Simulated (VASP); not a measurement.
# AlH3 (P6/mmm) in VASP: single point with PBE

Aim: the single point of AlH3 with PBE.

Program: VASP 6.6.1. These are calculated values, not measurements. Logs are shortened: lines on timing, memory, paths and dates and some standing lists are left out, and cuts for length are marked.

## (1) The cell of the first run

The structure is hexagonal, space group P6/mmm (No. 191). The conventional cell has a = 6.719 Å, b = 6.719 Å, c = 3.448 Å, α = 90.00°, β = 90.00°, γ = 120.00°. Al (site symmetry mmm) has 6 H at 1.68 to 1.72 Å within 2.2 Å. H (site symmetry mmm) has 2 Al at 1.72 Å within 2.3 Å. Within 2.2 Å of H (site symmetry mm2) lie 2 Al at 1.68 Å and 2 H at 1.68 Å.

## (2) Single point, PBE

INCAR

```
SYSTEM = AlH3
PREC = Accurate
ENCUT = 520
EDIFF = 1E-6
ISMEAR = 0
SIGMA = 0.1
LREAL = .FALSE.
LASPH = .TRUE.
NELM = 60
ALGO = Normal
ISIF = 2
LWAVE = .FALSE.
LCHARG = .FALSE.
GGA = PE
NBANDS = 21
```

KPOINTS

```
Automatic mesh
0
G
  3 3 6
  0 0 0
```

POSCAR

```
AlH3
1.0
    6.7192811300      0.0000000000      0.0000000000
   -3.3596405600      5.8190681500      0.0000000000
    0.0000000000      0.0000000000      3.4484508700
Al H
3 9
Direct
    0.5000000000      0.0000000000      0.0000000000
    0.5000000000      0.5000000000      0.0000000000
    0.0000000000      0.5000000000      0.0000000000
    0.5000000000      0.0000000000      0.5000000000
    0.5000000000      0.7500000000      0.0000000000
    0.5000000000      0.2500000000      0.0000000000
    0.2500000000      0.7500000000      0.0000000000
    0.7500000000      0.2500000000      0.0000000000
    0.5000000000      0.5000000000      0.5000000000
    0.2500000000      0.5000000000      0.0000000000
    0.7500000000      0.5000000000      0.0000000000
    0.0000000000      0.5000000000      0.5000000000
```

Potentials or basis: VASP PAW PBE potentials, release 64 (Al, H).

On the command line:

```
cat potpaw_PBE.64/Al/POTCAR potpaw_PBE.64/H/POTCAR > POTCAR
mpirun -np 1 vasp_std > vasp.out
```

OUTCAR:

```text
SYSTEM = AlH3
   PREC = Accurate
   ENCUT = 520
   EDIFF = 1E-6
   ISMEAR = 0
   LREAL = .FALSE.
   LASPH = .TRUE.
   NELM = 60
   ISIF = 2
   GGA = PE

 ion  position               nearest neighbor table
   1  0.500  0.000  0.000-   5 1.68   6 1.68   7 1.68   8 1.68   4 1.72   4 1.72   2 3.36   2 3.36
                             3 3.36   3 3.36
   2  0.500  0.500  0.000-   5 1.68   6 1.68  10 1.68  11 1.68   9 1.72   9 1.72   1 3.36   1 3.36
                             3 3.36   3 3.36
   3  0.000  0.500  0.000-   7 1.68   8 1.68  10 1.68  11 1.68  12 1.72  12 1.72   1 3.36   1 3.36
                             2 3.36   2 3.36
   4  0.500  0.000  0.500-   1 1.72   1 1.72
   5  0.500  0.750  0.000-   1 1.68   2 1.68
   6  0.500  0.250  0.000-   1 1.68   2 1.68
   7  0.250  0.750  0.000-   1 1.68   3 1.68
   8  0.750  0.250  0.000-   1 1.68   3 1.68
   9  0.500  0.500  0.500-   2 1.72   2 1.72
  10  0.250  0.500  0.000-   2 1.68   3 1.68
  11  0.750  0.500  0.000-   2 1.68   3 1.68
  12  0.000  0.500  0.500-   3 1.72   3 1.72

  LATTYP: Found a hexagonal cell.
 ALAT       =     6.7192811300
 C/A-ratio  =     0.5132172331

  Lattice vectors:

 A1 = (   6.7192811300,   0.0000000000,   0.0000000000)
 A2 = (  -3.3596405600,   5.8190681500,   0.0000000000)
 A3 = (   0.0000000000,   0.0000000000,   3.4484508700)

Analysis of symmetry for initial positions (statically):
=====================================================================
 Subroutine PRICEL returns:
 Original cell was already a primitive cell.

 Routine SETGRP: Setting up the symmetry group for a
 hexagonal supercell.

 Subroutine GETGRP returns: Found 24 space group operations
 (whereof 24 operations were pure point group operations)
 out of a pool of 24 trial point group operations.

The static configuration has the point symmetry D_6h.

Analysis of symmetry for dynamics (positions and initial velocities):
=====================================================================
 Subroutine PRICEL returns:
 Original cell was already a primitive cell.

 Routine SETGRP: Setting up the symmetry group for a
 hexagonal supercell.

 Subroutine GETGRP returns: Found 24 space group operations
 (whereof 24 operations were pure point group operations)
 out of a pool of 24 trial point group operations.

The dynamic configuration has the point symmetry D_6h.

 Subroutine INISYM returns: Found 24 space group operations
 (whereof 24 operations are pure point group operations),
 and found     1 'primitive' translations

----------------------------------------------------------------------------------------

                                     Primitive cell

  volume of cell :     134.8343

  direct lattice vectors                    reciprocal lattice vectors
     6.719281130  0.000000000  0.000000000     0.148825444  0.085924410  0.000000000
    -3.359640560  5.819068150  0.000000000     0.000000000  0.171848821  0.000000000
     0.000000000  0.000000000  3.448450870     0.000000000  0.000000000  0.289985283

  length of vectors
     6.719281130  6.719281124  3.448450870     0.171848821  0.171848821  0.289985283

  position of ions in fractional coordinates (direct lattice)
     0.500000000  0.000000000  0.000000000
     0.500000000  0.500000000  0.000000000
     0.000000000  0.500000000  0.000000000
     0.500000000  0.000000000  0.500000000
     0.500000000  0.750000000  0.000000000
     0.500000000  0.250000000  0.000000000
     0.250000000  0.750000000  0.000000000
     0.750000000  0.250000000  0.000000000
     0.500000000  0.500000000  0.500000000
     0.250000000  0.500000000  0.000000000
     0.750000000  0.500000000  0.000000000
     0.000000000  0.500000000  0.500000000

  ion indices of the primitive-cell ions
   primitive index   ion index
                 1           1
                 2           2
                 3           3
                 4           4
                 5           5
                 6           6
                 7           7
                 8           8
                 9           9
                10          10
                11          11
                12          12

----------------------------------------------------------------------------------------

 KPOINTS: Automatic mesh

Automatic generation of k-mesh.
 Grid dimensions read from file:
 generate k-points for:    3    3    6

 Generating k-lattice:

  Cartesian coordinates                     Fractional coordinates (reciprocal lattice)
     0.049608481  0.028641470  0.000000000     0.333333333  0.000000000  0.000000000
     0.000000000  0.057282940  0.000000000     0.000000000  0.333333333  0.000000000
     0.000000000  0.000000000  0.048330880     0.000000000  0.000000000  0.166666667

  Length of vectors
     0.057282940  0.057282940  0.048330880

  Shift w.r.t. Gamma in fractional coordinates (k-lattice)
     0.000000000  0.000000000  0.000000000

 Subroutine IBZKPT returns following result:
 ===========================================

 Found     12 irreducible k-points:

 Following reciprocal coordinates:
            Coordinates               Weight
  0.000000  0.000000  0.000000      1.000000
  0.333333  0.000000  0.000000      6.000000
  0.333333  0.333333  0.000000      2.000000
  0.000000  0.000000  0.166667      2.000000
  0.333333  0.000000  0.166667     12.000000
  0.333333  0.333333  0.166667      4.000000
  0.000000  0.000000  0.333333      2.000000
  0.333333  0.000000  0.333333     12.000000
  0.333333  0.333333  0.333333      4.000000
  0.000000  0.000000  0.500000      1.000000
  0.333333  0.000000  0.500000      6.000000
  0.333333  0.333333  0.500000      2.000000
   k-points           NKPTS =     12   k-points in BZ     NKDIM =     12   number of bands    NBANDS=     21
   number of dos      NEDOS =    301   number of ions     NIONS =     12
   total plane-waves  NPLWV =  70000
   dimension x,y,z NGX =    50 NGY =   50 NGZ =   28
   dimension x,y,z NGXF=   100 NGYF=  100 NGZF=   56
   ions per type =               3   9
   NGX,Y,Z   is equivalent  to a cutoff of  12.37, 12.37, 13.50 a.u.
   NGXF,Y,Z  is equivalent  to a cutoff of  24.74, 24.74, 27.00 a.u.
 SYSTEM =  AlH3
   PREC   = accura    normal or accurate (medium, high low for compatibility)
   ISTART =      0    job   : 0-new  1-cont  2-samecut
   ICHARG =      2    charge: 1-file 2-atom 10-const
   ISPIN  =      1    spin polarized calculation?
   LNONCOLLINEAR =      F non collinear calculations
   LSORBIT =      F    spin-orbit coupling
   LASPH  =      T    aspherical Exc in radial PAW
   ENCUT  =  520.0 eV  38.22 Ry    6.18 a.u.  12.49 12.49  6.41*2*pi/ulx,y,z
   NELM   =     60;   NELMIN=  2; NELMDL= -5     # of ELM steps
   EDIFF  = 0.1E-05   stopping-criterion for ELM
   LREAL  =      F    real-space projection
   EDIFFG = 0.1E-04   stopping-criterion for IOM
   NSW    =      0    number of steps for IOM
   IBRION =     -1    ionic relax: 0-MD 1-quasi-New 2-CG
   NFREE  =      0    steps in history (QN), initial steepest desc. (CG)
   ISIF   =      2    stress and relaxation
   ISYM   =      2    0-nonsym 1-usesym 2-fastsym
   POTIM  = 0.5000    time-step for ionic-motion
   TEBEG  =    0.0;   TEEND  =   0.0 temperature during run
   PSTRESS=    0.0 pullay stress
   NELECT =      18.0000    total number of electrons
   NUPDOWN=      -1.0000    fix difference up-down
   EMIN   =  10.00;   EMAX   =-10.00  energy-range for DOS
   EFERMI =   0.00;   METHOD = LEGACY
   ISMEAR =     0;   SIGMA  =   0.10  broadening in eV -4-tet -1-fermi 0-gaus
   EFERMI_NEDOS =   21; number of points for ismear=-14 and -15
   IALGO  =     38    algorithm
   IMIX   =      4    mixing-type and parameters
     AMIX     =   0.40;   BMIX     =  1.00
     AMIX_MAG =   1.60;   BMIX_MAG =  1.00
  volume/ion in A,a.u.               =      11.24        75.83
  Fermi-wavevector in a.u.,A,eV,Ry     =   0.836692  1.581118  9.524804  0.700053
  Thomas-Fermi vector in A             =   1.950458
   LORBIT       =      0    0 simple, 1 ext, 2 COOP (PROOUT), +10 PAW based schemes
   GGA     = PE    functional components
   LHFCALC =     F    Hartree Fock is set to
   AEXX    =    0.0000 exact exchange contribution
   IVDW    =     0    specifies the selected vdW correction
   LEPSILON=     F    determine dielectric tensor
   LRPA    =     F    only Hartree local field effects (RPA)
 non-spin polarized calculation
 Gauss-broadening in eV      SIGMA  =   0.10
  energy-cutoff  :      520.00
  volume of cell :      134.83
 maximum number of plane-waves:      3649
 NGX is ok and might be reduce to    50
   NGX = 25   NGY = 25   NGZ = 13

 number of electron      18.0000001 magnetization

 Free energy of the ion-electron system (eV)
  ---------------------------------------------------
  ext. energy  EPLUGINS =         0.00000000
  ---------------------------------------------------
  free energy    TOTEN  =       -39.53027234 eV

  energy without entropy =      -39.53027234  energy(sigma->0) =      -39.53027234

 E-fermi :   0.8209     XC(G=0):  -7.1848

 val. band max:        0.3823649923   @ k =   0.0000   0.0000   0.0000
 cond. band min:       2.5629301498   @ k =   0.3333   0.3333   0.3333
 fundamental gap:      2.1805651575
 Fermi energy:         0.8209109790

 k-point     1 :       0.0000    0.0000    0.0000
  band No.  band energies     occupation
      1      -9.3045      2.00000
      2      -6.7009      2.00000
      3      -5.8316      2.00000
      4      -5.8316      2.00000
      5      -2.8757      2.00000
      6      -2.8757      2.00000
[... 13 lines left out ...]
     20       9.9146      0.00000
     21       9.9382      0.00000
[... 241 lines left out ...]
 k-point    12 :       0.3333    0.3333    0.5000
  band No.  band energies     occupation
      1      -7.2387      2.00000
      2      -7.2387      2.00000
      3      -3.9949      2.00000
      4      -3.9949      2.00000
      5      -3.7377      2.00000
      6      -3.3818      2.00000
[... 13 lines left out ...]
     20       8.0963      0.00000
     21       9.3512      0.00000

------------------------ aborting loop because EDIFF is reached ----------------------------------------

  FORCE on cell =-STRESS in cart. coord.  units (eV):
  Direction    XX          YY          ZZ          XY          YZ          ZX
  --------------------------------------------------------------------------------------
  -------------------------------------------------------------------------------------
  Total        5.2308694      5.2308694     -0.2301468      0.0000000     -0.0000000      0.0000000
  in kB       62.1561579     62.1561578     -2.7347344      0.0000001     -0.0000000      0.0000000
  external PRESSURE =      40.5258604 kB  Pullay stress =       0.0000000 kB

 VOLUME and BASIS-vectors are now :
 -----------------------------------------------------------------------------
  energy-cutoff  :      520.00
  volume of cell :      134.83
      direct lattice vectors                 reciprocal lattice vectors
     6.719281130  0.000000000  0.000000000     0.148825444  0.085924410  0.000000000
    -3.359640560  5.819068150  0.000000000     0.000000000  0.171848821  0.000000000
     0.000000000  0.000000000  3.448450870     0.000000000  0.000000000  0.289985283

 POSITION                                       TOTAL-FORCE (eV/Angst)
 -----------------------------------------------------------------------------------
      3.35964      0.00000      0.00000         0.000000      0.000000      0.000000
      1.67982      2.90953      0.00000         0.000000      0.000000      0.000000
     -1.67982      2.90953      0.00000         0.000000      0.000000      0.000000
      3.35964      0.00000      1.72423         0.000000      0.000000      0.000000
      0.83991      4.36430      0.00000         1.320349      0.762304     -0.000000
      2.51973      1.45477      0.00000        -1.320349     -0.762304      0.000000
     -0.83991      4.36430      0.00000        -1.320349      0.762304     -0.000000
      4.19955      1.45477      0.00000         1.320349     -0.762304      0.000000
      1.67982      2.90953      1.72423         0.000000      0.000000      0.000000
      0.00000      2.90953      0.00000        -0.000000     -1.524607      0.000000
      3.35964      2.90953      0.00000         0.000000      1.524607     -0.000000
     -1.67982      2.90953      1.72423         0.000000      0.000000      0.000000
 -----------------------------------------------------------------------------------
    total drift:                                0.000000     -0.000000     -0.000000

  FREE ENERGIE OF THE ION-ELECTRON SYSTEM (eV)
  ---------------------------------------------------
  free  energy   TOTEN  =       -39.5302723356 eV

  energy  without entropy=      -39.5302723356  energy(sigma->0) =      -39.53027234
```

Run time: 50 s. Hardware: 1 thread of AMD EPYC 7R43 (Zen 3), shared host; peak memory 0.22 GiB.

Results:

```
Free energy            : -39.5303 eV
Pressure               : 4.1 GPa
Largest force          : 1.525 eV/Å
Band gap on the k mesh : 2.18 eV, indirect (least direct gap 3.31 eV)
```

Forces in eV/Å, atoms in the order of the input:
```
Al   0.000  0.000  0.000
Al   0.000  0.000  0.000
Al   0.000  0.000  0.000
H    0.000  0.000  0.000
H    1.320  0.762  0.000
H   -1.320 -0.762  0.000
H   -1.320  0.762  0.000
H    1.320 -0.762  0.000
H    0.000  0.000  0.000
H    0.000 -1.525  0.000
H    0.000  1.525  0.000
H    0.000  0.000  0.000
```

Levels at points of the mesh, in eV from the valence-band top:
| k point | band 5 | band 6 | band 7 | band 8 | band 9 | band 10 | band 11 | band 12 | band 13 | band 14 |
| --- | --- | --- | --- | --- | --- | --- | --- | --- | --- | --- |
| (0.00, 0.00, 0.00) | -3.26 | -3.26 | -1.56 | 0.00 | 0.00 | 3.31 | 4.77 | 4.82 | 4.82 | 5.63 |
| (0.00, 0.00, 0.50) | -3.74 | -3.48 | -3.48 | -2.55 | -2.55 | 3.41 | 4.49 | 4.65 | 4.65 | 5.06 |

Caveat: forces of over 1 eV/Å act on the atoms, so gaps and moduli don't describe the material at rest. A hybrid or GW would open this gap; PBE tends to underestimate it.
